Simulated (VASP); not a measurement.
Here is a VASP 6.6.1 calculation.

POSCAR

```
LiPS3
1.0
    5.6126320000     -3.5348181400     -0.0164087100
    5.6126320000      3.5348181400     -0.0164087100
   -3.8489075200      0.0000000000      5.3653987500
Li P S
2 2 6
Direct
    0.7579781000      0.2420219000      0.0000000000
    0.2420219000      0.7579781000      0.0000000000
    0.1518771000      0.1518771000      0.5768089600
    0.8481229000      0.8481229000      0.4231910400
    0.2203747600      0.7796252400      0.5000000000
    0.7796252400      0.2203747600      0.5000000000
    0.1942944400      0.1942944400      0.3222043100
    0.8057055600      0.8057055600      0.6777956900
    0.3198799900      0.3198799900      0.9341204100
    0.6801200100      0.6801200100      0.0658795900
```

File INCAR.step1:

```
SYSTEM = LiPS3
PREC = Accurate
ENCUT = 520
EDIFF = 1E-5
ISMEAR = -1
SIGMA = 0.02
LREAL = .False.
LASPH = .True.
NELM = 100
ALGO = Normal
ISIF = 2
LWAVE = .True.
NBANDS = 37
GGA = PE
```

INCAR.step2

```
SYSTEM = LiPS3
PREC = Accurate
ENCUT = 520
EDIFF = 1E-7
ISMEAR = -1
SIGMA = 0.02
LREAL = .False.
LASPH = .True.
NELM = 100
ALGO = Normal
ISIF = 2
LWAVE = .False.
LCHARG = .True.
GGA = PE
LHFCALC = .True.
AEXX = 0.25
PRECFOCK = Fast
LELF = .True.
LVHAR = .True.
NBANDS = 37
ISTART = 1
```

The input KPOINTS:

```
Automatic mesh
0
Gamma
  2 2 4
  0 0 0
```

Potentials or basis: VASP PAW PBE potentials, release 64 (Li_sv, P, S).

Run with:

```console
$ cat potpaw_PBE.64/Li_sv/POTCAR potpaw_PBE.64/P/POTCAR potpaw_PBE.64/S/POTCAR > POTCAR
$ cp INCAR.step1 INCAR
$ mpirun -np 1 vasp_std > vasp.out
$ cp INCAR.step2 INCAR
$ mpirun -np 1 vasp_std > vasp.out
```

Question: Predict the largest force.

Answer: 0.533 eV/Å.

Question: What does it give for the band gap on the k mesh?

Answer: 3.63 eV (least direct gap 4.00 eV).

Forces in eV/Å, atoms in the order of the input:
```
Li   0.000  0.003  0.000
Li   0.000 -0.003  0.000
P   -0.158  0.000 -0.049
P    0.158  0.000  0.049
S    0.000  0.533  0.000
S    0.000 -0.533  0.000
S   -0.234  0.000  0.084
S    0.234  0.000 -0.084
S   -0.022  0.000 -0.233
S    0.022  0.000  0.233
```

Caveat: the k points lie up to 0.53 Å⁻¹ apart; the PAW data sets were made with another functional, which shifts forces and pressure a little. A k mesh can miss the band edges.

The PBE0 single point behind this (10 atoms in its input) needed 11 min on one MPI rank of AMD EPYC 9R45 (Zen 5). The host was shared with other jobs.
